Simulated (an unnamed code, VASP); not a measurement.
# Two plane-wave programs on Pb2O

INCAR

```
ALGO = Normal
EDIFF = 1E-7
ENCUT = 520
GGA = PS
ISIF = 2
ISMEAR = 0
LASPH = T
LCHARG = T
LELF = T
LREAL = F
LVHAR = T
LWAVE = F
NBANDS = 43
NELM = 80
PREC = Accurate
SIGMA = 0.1
```

File KPOINTS:

```
k-points
0
Gamma
  8 8 8
```

POSCAR

```
Pb2O
1.0
    5.3256528500      0.0000000000      0.0000000000
    0.0000000000      5.3256528500      0.0000000000
    0.0000000000      0.0000000000      5.3256528500
Pb O
4 2
Direct
    0.2500000000      0.2500000000      0.2500000000
    0.7500000000      0.7500000000      0.2500000000
    0.2500000000      0.7500000000      0.7500000000
    0.7500000000      0.2500000000      0.7500000000
    0.0000000000      0.0000000000      0.0000000000
    0.5000000000      0.5000000000      0.5000000000
```

Input for the unnamed code:

```yaml
crystal:
  lattice:
    - [5.32565285, 0.0, 0.0]
    - [0.0, 5.32565285, 0.0]
    - [0.0, 0.0, 5.32565285]
  atoms:
    - { symbol: Pb, position: [0.25, 0.25, 0.25] }
    - { symbol: Pb, position: [0.75, 0.75, 0.25] }
    - { symbol: Pb, position: [0.25, 0.75, 0.75] }
    - { symbol: Pb, position: [0.75, 0.25, 0.75] }
    - { symbol: O, position: [0.0, 0.0, 0.0] }
    - { symbol: O, position: [0.5, 0.5, 0.5] }
basis:
  ecutwfc: 420
kpoints:
  mp_grid: { grid: [8, 8, 8] }
hamiltonian:
  xc: pbesol
scf:
  occupations: { method: gaussian, width: 0.1 }
output:
  forces: true
  stress: true
  eigenvalues: true
```

Alike in both runs: task single point; functional PBEsol; k mesh 8 × 8 × 8; occupations gaussian, width 0.1 eV; no spin polarisation.

|  | VASP | unnamed code |
| --- | --- | --- |
| version | VASP 6.6.1 | unnamed code |
| potentials or method | VASP PAW PBE potentials, release 64 (Pb_d, O) | scalar-relativistic, plane waves, PAW |
| plane-wave cutoff (eV) | 520 | 420 |
| valence electrons in the cell | 68 | 68 |

|  | VASP | unnamed code | unnamed code less VASP |
| --- | --- | --- | --- |
| gap on the k mesh at the Fermi level (eV) | none | none | - |
| pressure (GPa) | 1.7 | 1.7 | -0.01 |

VASP's potentials were made for PBE, not for PBEsol. A gap of «none» marks a metal or a gap that the smearing closes.

Neither program's run includes spin-orbit coupling.

Time and hardware:

- unnamed code: 11 s of wall time on 1 thread of an Arm Neoverse V2, started by `dft run input.yaml --threads 1 --pin off --max-ram 2560MiB --backend cpu --events-out ev --progress --plain --runs-dir out`.

Each time is that of a single run on a shared host, so it is rough. A time includes anything else that the run computed. The unnamed code was a development build.
